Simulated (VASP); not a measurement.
Set up this calculation in VASP 6.6.1, as the native input.

| Quantity | Value |
| --- | --- |
| Task | single point |
| Functional | PBE |
| Potentials or basis | VASP PAW PBE potentials, release 64 (Nd_3, Y_sv, Cl), 4f in core |
| Cutoff | 500 eV |
| k mesh | 6 × 6 × 2 |
| Occupations | gaussian, width 0.1 eV |
| Spin | no spin polarisation |
| Dipole correction | no |
| Mended | yes |
| Further INCAR settings | ALGO = Normal; EDIFF = 1e-06; NBANDS = 34 |

The structure of Nd2Y2Cl lies in POSCAR:

```
Nd2Y2Cl
1.0
    3.7246458512      0.0000000000      0.0000000000
   -1.8623229256      3.2256379272      0.0000000000
    0.0000000000      0.0000000000     12.9835326595
Nd Y Cl
2 2 1
Direct
    0.3333333333      0.6666666667      0.8269223756
    0.6666666667      0.3333333333      0.1730776244
    0.3333333333      0.6666666667      0.3910479627
    0.6666666667      0.3333333333      0.6089520373
    0.0000000000      0.0000000000      0.0000000000
```

The cell was built from a structure type or drawn by symmetry, and may not be a known phase.

One way to write it, as run:

INCAR

```
SYSTEM = Nd2Y2Cl
  ALGO = Normal
  EDIFF = 1E-6
  ENCUT = 500
  GGA = PE
  GGA_COMPAT = .False.
  ISIF = 2
  ISMEAR = 0
  LASPH = .True.
  LCHARG = .False.
  LMAXMIX = 6
  LREAL = .False.
  LWAVE = .False.
  NBANDS = 34
  NELM = 200
  PREC = Accurate
  SIGMA = 0.1
```

KPOINTS

```
k-points
0
Gamma
  6 6 2
  0 0 0
```

Potentials or basis: VASP PAW PBE potentials, release 64 (Nd_3, Y_sv, Cl), 4f in core.

Run with:

```console
$ cat potpaw_PBE.64/Nd_3/POTCAR potpaw_PBE.64/Y_sv/POTCAR potpaw_PBE.64/Cl/POTCAR > POTCAR
$ mpirun -np 1 vasp_std > vasp.out
```

It gave:

```yaml
Pressure: 0.0 GPa
Largest_force: 0.020 eV/Å
Band_gap_on_the_k_mesh: zero (an odd number of electrons rules out a gap without spin polarisation)
```

Caveat: spin-orbit coupling is left out, which moves the levels of the heavy elements; the 4f electrons are frozen in the core, so they carry no moment and show no levels; an odd number of electrons without spin polarisation forces a metal; a magnetic or distorted state may lie lower; the run has no spin polarisation.

It took 47 s on 1 thread of Intel(R) Xeon(R) 6975P-C (Granite Rapids) (shared host), peak memory 0.29 GiB.
